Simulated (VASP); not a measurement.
# InP (F-43m) in VASP: single point with LDA

Aim: the single point of InP with LDA.

All numbers are computed with VASP 6.6.1; they aren't measurements. Logs are shortened: lines on timing, memory, paths and dates and some standing lists are left out, and cuts for length are marked.

## (1) The cell of the first run

The structure is cubic, space group F-43m (No. 216). Conventional cell: a = 5.828 Å, b = 5.828 Å, c = 5.828 Å, α = 90.00°, β = 90.00°, γ = 90.00°. Within 3.3 Å of In (site symmetry -43m) lie 4 P at 2.52 Å. P (site symmetry -43m) has 4 In at 2.52 Å within 3.3 Å.

## (2) Single point, LDA

The input, INCAR:

```
PREC = Accurate
ENCUT = 520
EDIFF = 1E-6
ISMEAR = 0
SIGMA = 0.02
LREAL = False
LASPH = True
NELM = 60
ALGO = Normal
ISIF = 2
LWAVE = False
LCHARG = True
GGA = CA
LELF = True
LVHAR = True
NBANDS = 16
```

The input, KPOINTS:

```
Automatic mesh
0
Gamma
  10 10 10
```

The input, POSCAR:

```
InP
1.0
    0.0000000000      2.9140195915      2.9140195915
    2.9140195915      0.0000000000      2.9140195915
    2.9140195915      2.9140195915      0.0000000000
In P
1 1
Direct
    0.0000000000      0.0000000000      0.0000000000
    0.7500000000      0.7500000000      0.7500000000
```

Potentials or basis: VASP PAW LDA potentials, release 64 (In_d, P).

On the command line:

```console
$ cat potpaw_LDA.64/In_d/POTCAR potpaw_LDA.64/P/POTCAR > POTCAR
$ mpirun -np 1 vasp_std > vasp.out
```

OUTCAR:

```text
PREC = Accurate
   ENCUT = 520
   EDIFF = 1E-6
   ISMEAR = 0
   LREAL = False
   LASPH = True
   NELM = 60
   ISIF = 2
   GGA = CA

 ion  position               nearest neighbor table
   1  0.000  0.000  0.000-   2 2.52   2 2.52   2 2.52   2 2.52
   2  0.750  0.750  0.750-   1 2.52   1 2.52   1 2.52   1 2.52

  LATTYP: Found a face centered cubic cell.
 ALAT       =     5.8280391830

  Lattice vectors:

 A1 = (   0.0000000000,   2.9140195915,   2.9140195915)
 A2 = (   2.9140195915,   0.0000000000,   2.9140195915)
 A3 = (   2.9140195915,   2.9140195915,   0.0000000000)

Analysis of symmetry for initial positions (statically):
=====================================================================
 Subroutine PRICEL returns:
 Original cell was already a primitive cell.

 Routine SETGRP: Setting up the symmetry group for a
 face centered cubic supercell.

 Subroutine GETGRP returns: Found 24 space group operations
 (whereof 24 operations were pure point group operations)
 out of a pool of 48 trial point group operations.

The static configuration has the point symmetry T_d .

Analysis of symmetry for dynamics (positions and initial velocities):
=====================================================================
 Subroutine PRICEL returns:
 Original cell was already a primitive cell.

 Routine SETGRP: Setting up the symmetry group for a
 face centered cubic supercell.

 Subroutine GETGRP returns: Found 24 space group operations
 (whereof 24 operations were pure point group operations)
 out of a pool of 48 trial point group operations.

The dynamic configuration has the point symmetry T_d .

 Subroutine INISYM returns: Found 24 space group operations
 (whereof 24 operations are pure point group operations),
 and found     1 'primitive' translations

----------------------------------------------------------------------------------------

                                     Primitive cell

  volume of cell :      49.4889

  direct lattice vectors                    reciprocal lattice vectors
     0.000000000  2.914019591  2.914019591    -0.171584296  0.171584296  0.171584296
     2.914019591  0.000000000  2.914019591     0.171584296 -0.171584296  0.171584296
     2.914019591  2.914019591  0.000000000     0.171584296  0.171584296 -0.171584296

  length of vectors
     4.121046027  4.121046027  4.121046027     0.297192718  0.297192718  0.297192718

  position of ions in fractional coordinates (direct lattice)
     0.000000000  0.000000000  0.000000000
     0.750000000  0.750000000  0.750000000

  ion indices of the primitive-cell ions
   primitive index   ion index
                 1           1
                 2           2

----------------------------------------------------------------------------------------

 KPOINTS: Automatic mesh

Automatic generation of k-mesh.
 Grid dimensions read from file:
 generate k-points for:   10   10   10

 Generating k-lattice:

  Cartesian coordinates                     Fractional coordinates (reciprocal lattice)
    -0.017158430  0.017158430  0.017158430     0.100000000  0.000000000  0.000000000
     0.017158430 -0.017158430  0.017158430     0.000000000  0.100000000  0.000000000
     0.017158430  0.017158430 -0.017158430     0.000000000  0.000000000  0.100000000

  Length of vectors
     0.029719272  0.029719272  0.029719272

  Shift w.r.t. Gamma in fractional coordinates (k-lattice)
     0.000000000  0.000000000  0.000000000

 Subroutine IBZKPT returns following result:
 ===========================================

 Found     47 irreducible k-points:

 Following reciprocal coordinates:
            Coordinates               Weight
  0.000000  0.000000  0.000000      1.000000
  0.100000  0.000000  0.000000      8.000000
  0.200000  0.000000  0.000000      8.000000
  0.300000  0.000000  0.000000      8.000000
  0.400000  0.000000  0.000000      8.000000
  0.500000  0.000000  0.000000      4.000000
[... 16 lines left out ...]
  0.300000  0.300000  0.000000      6.000000
  0.400000  0.300000  0.000000     24.000000
 [... further k-points ...]
   k-points           NKPTS =     47   k-points in BZ     NKDIM =     47   number of bands    NBANDS=     16
   number of dos      NEDOS =    301   number of ions     NIONS =      2
   total plane-waves  NPLWV =  32768
   dimension x,y,z NGX =    32 NGY =   32 NGZ =   32
   dimension x,y,z NGXF=    64 NGYF=   64 NGZF=   64
   ions per type =               1   1
   NGX,Y,Z   is equivalent  to a cutoff of  12.91, 12.91, 12.91 a.u.
   NGXF,Y,Z  is equivalent  to a cutoff of  25.82, 25.82, 25.82 a.u.
 SYSTEM =  unknown system
   PREC   = accura    normal or accurate (medium, high low for compatibility)
   ISTART =      0    job   : 0-new  1-cont  2-samecut
   ICHARG =      2    charge: 1-file 2-atom 10-const
   ISPIN  =      1    spin polarized calculation?
   LNONCOLLINEAR =      F non collinear calculations
   LSORBIT =      F    spin-orbit coupling
   LASPH  =      T    aspherical Exc in radial PAW
   ENCUT  =  520.0 eV  38.22 Ry    6.18 a.u.   7.66  7.66  7.66*2*pi/ulx,y,z
   NELM   =     60;   NELMIN=  2; NELMDL= -5     # of ELM steps
   EDIFF  = 0.1E-05   stopping-criterion for ELM
   LREAL  =      F    real-space projection
   EDIFFG = 0.1E-04   stopping-criterion for IOM
   NSW    =      0    number of steps for IOM
   IBRION =     -1    ionic relax: 0-MD 1-quasi-New 2-CG
   NFREE  =      0    steps in history (QN), initial steepest desc. (CG)
   ISIF   =      2    stress and relaxation
   ISYM   =      2    0-nonsym 1-usesym 2-fastsym
   POTIM  = 0.5000    time-step for ionic-motion
   TEBEG  =    0.0;   TEEND  =   0.0 temperature during run
   PSTRESS=    0.0 pullay stress
   NELECT =      18.0000    total number of electrons
   NUPDOWN=      -1.0000    fix difference up-down
   EMIN   =  10.00;   EMAX   =-10.00  energy-range for DOS
   EFERMI =   0.00;   METHOD = LEGACY
   ISMEAR =     0;   SIGMA  =   0.02  broadening in eV -4-tet -1-fermi 0-gaus
   EFERMI_NEDOS =   21; number of points for ismear=-14 and -15
   IALGO  =     38    algorithm
   IMIX   =      4    mixing-type and parameters
     AMIX     =   0.40;   BMIX     =  1.00
     AMIX_MAG =   1.60;   BMIX_MAG =  1.00
  volume/ion in A,a.u.               =      24.74       166.98
  Fermi-wavevector in a.u.,A,eV,Ry     =   1.168593  2.208320 18.580240  1.365609
  Thomas-Fermi vector in A             =   2.305077
   LORBIT       =      0    0 simple, 1 ext, 2 COOP (PROOUT), +10 PAW based schemes
   GGA     = CA    functional components
   LHFCALC =     F    Hartree Fock is set to
   AEXX    =    0.0000 exact exchange contribution
   IVDW    =     0    specifies the selected vdW correction
   LEPSILON=     F    determine dielectric tensor
   LRPA    =     F    only Hartree local field effects (RPA)
 non-spin polarized calculation
 Gauss-broadening in eV      SIGMA  =   0.02
  energy-cutoff  :      520.00
  volume of cell :       49.49
 maximum number of plane-waves:      1363
   NGX = 15   NGY = 15   NGZ = 15

 number of electron      17.9999999 magnetization

 Free energy of the ion-electron system (eV)
  ---------------------------------------------------
  ext. energy  EPLUGINS =         0.00000000
  ---------------------------------------------------
  free energy    TOTEN  =        -9.67415402 eV

  energy without entropy =       -9.67415402  energy(sigma->0) =       -9.67415402

 E-fermi :   5.2975     XC(G=0):  -9.6841

 val. band max:        5.1966780803   @ k =   0.0000   0.0000   0.0000
 cond. band min:       5.7993882704   @ k =   0.0000   0.0000   0.0000
 fundamental gap:      0.6027101900
 Fermi energy:         5.2975303185

 k-point     1 :       0.0000    0.0000    0.0000
  band No.  band energies     occupation
      1      -9.0259      2.00000
      2      -9.0259      2.00000
      3      -9.0259      2.00000
      4      -8.8621      2.00000
      5      -8.8621      2.00000
      6      -6.4663      2.00000
[... 8 lines left out ...]
     15      14.6752      0.00000
     16      14.6752      0.00000

 k-point     2 :       0.1000    0.0000    0.0000
  band No.  band energies     occupation
      1      -9.0393      2.00000
      2      -9.0206      2.00000
      3      -9.0206      2.00000
      4      -8.8622      2.00000
      5      -8.8622      2.00000
      6      -6.3474      2.00000
[... 8 lines left out ...]
     15      14.1385      0.00000
     16      14.1458      0.00000

 k-point     3 :       0.2000    0.0000    0.0000
  band No.  band energies     occupation
      1      -9.0729      2.00000
      2      -9.0078      2.00000
      3      -9.0078      2.00000
      4      -8.8611      2.00000
      5      -8.8611      2.00000
      6      -6.0050      2.00000
[... 8 lines left out ...]
     15      13.6971      0.00000
     16      14.3756      0.00000

 k-point     4 :       0.3000    0.0000    0.0000
  band No.  band energies     occupation
      1      -9.1120      2.00000
      2      -8.9946      2.00000
      3      -8.9946      2.00000
      4      -8.8569      2.00000
      5      -8.8569      2.00000
      6      -5.4898      2.00000
[... 8 lines left out ...]
     15      13.9894      0.00000
     16      13.9894      0.00000
[... 324 lines left out ...]
 k-point    22 :      -0.2000    0.2000    0.0000
  band No.  band energies     occupation
      1      -9.1225      2.00000
      2      -8.9858      2.00000
      3      -8.9845      2.00000
      4      -8.8676      2.00000
      5      -8.8535      2.00000
      6      -5.3162      2.00000
[... 8 lines left out ...]
     15      15.4037      0.00000
     16      16.4371      0.00000

 k-point    23 :       0.3000    0.3000    0.0000
  band No.  band energies     occupation
      1      -9.1635      2.00000
      2      -8.9536      2.00000
      3      -8.9536      2.00000
      4      -8.8972      2.00000
      5      -8.8373      2.00000
      6      -5.1669      2.00000
[... 8 lines left out ...]
     15      15.4107      0.00000
     16      18.0296      0.00000

 k-point    24 :       0.4000    0.3000    0.0000
  band No.  band energies     occupation
      1      -9.1839      2.00000
      2      -8.9438      2.00000
      3      -8.9401      2.00000
      4      -8.9012      2.00000
      5      -8.8334      2.00000
      6      -4.7259      2.00000
[... 8 lines left out ...]
     15      15.8314      0.00000
     16      17.8974      0.00000

 [... further k-points ...]
[... 5 lines left out ...]
  --------------------------------------------------------------------------------------
  -------------------------------------------------------------------------------------
  Total       -0.0082549     -0.0082549     -0.0082549      0.0000000     -0.0000000     -0.0000000
  in kB       -0.2672498     -0.2672498     -0.2672498      0.0000000     -0.0000000     -0.0000000
  external PRESSURE =      -0.2672498 kB  Pullay stress =       0.0000000 kB

 VOLUME and BASIS-vectors are now :
 -----------------------------------------------------------------------------
  energy-cutoff  :      520.00
  volume of cell :       49.49
      direct lattice vectors                 reciprocal lattice vectors
     0.000000000  2.914019591  2.914019591    -0.171584296  0.171584296  0.171584296
     2.914019591  0.000000000  2.914019591     0.171584296 -0.171584296  0.171584296
     2.914019591  2.914019591  0.000000000     0.171584296  0.171584296 -0.171584296

 POSITION                                       TOTAL-FORCE (eV/Angst)
 -----------------------------------------------------------------------------------
      0.00000      0.00000      0.00000        -0.000000     -0.000000     -0.000000
      4.37103      4.37103      4.37103         0.000000      0.000000      0.000000
 -----------------------------------------------------------------------------------
    total drift:                                0.000000      0.000000     -0.000000

  FREE ENERGIE OF THE ION-ELECTRON SYSTEM (eV)
  ---------------------------------------------------
  free  energy   TOTEN  =        -9.6741540165 eV

  energy  without entropy=       -9.6741540165  energy(sigma->0) =       -9.67415402
```

Wall time 37 s (1 thread of Intel Xeon 8259CL, shared host); peak memory 0.17 GiB.

Results:

| Quantity | Value |
| --- | --- |
| Free energy | -9.6742 eV |
| Pressure | 0.0 GPa |
| Band gap on the k mesh | 0.60 eV, direct |

Caveat: spin-orbit coupling is left out, which moves the levels of the heavy elements.
